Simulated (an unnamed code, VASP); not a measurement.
# One calculation of Re, two programs

```xyz
2
Lattice="2.7392 0.0000 0.0000 -1.3696 2.3722 0.0000 0.0000 0.0000 4.4119" Properties=species:S:1:pos:R:3 pbc="T T T"
Re    0.0000    1.5815    1.1030
Re    1.3696    0.7907    3.3089
```

Alike in both runs: task single point; functional LDA; k mesh 13 × 13 × 7; no spin polarisation.

```csv
,VASP,unnamed code
version,VASP 6.6.1,unnamed code
potentials or method,"VASP PAW LDA potentials, release 64 (Re), cutoff 600 eV","plane waves (420 eV) with PAW, scalar-relativistic"
occupations,"methfessel-paxton of order 1, width 0.6 eV","cold, width 0.6 eV"
valence electrons in the cell,14,30
```

|  | VASP | unnamed code | unnamed code less VASP |
| --- | --- | --- | --- |
| pressure (GPa) | 1.5 | -0.5 | -1.98 |
| traceless stress, the component that is largest in VASP (GPa) | -0.05 | 0.24 | +0.285 |

LDA's correlation is that of Perdew and Zunger in VASP and of Perdew and Wang (1992) in the unnamed code. VASP's potentials hold 14 valence electrons a cell and the unnamed code's 30, so a difference there can come from the potentials and not from the codes.

Neither program's run includes spin-orbit coupling.

Cost of the runs:

- unnamed code: 0.65 s of wall time on 2 threads of an Intel Xeon 6975P-C (Granite Rapids), started by `dft run input.yaml --threads 2 --pin off --max-ram 5120MiB --backend cpu --events-out ev --progress --plain --runs-dir out`.

Each run was timed once on a host shared with other jobs, which can slow it. A run may also have computed things that aren't shown. The unnamed code was a development build.
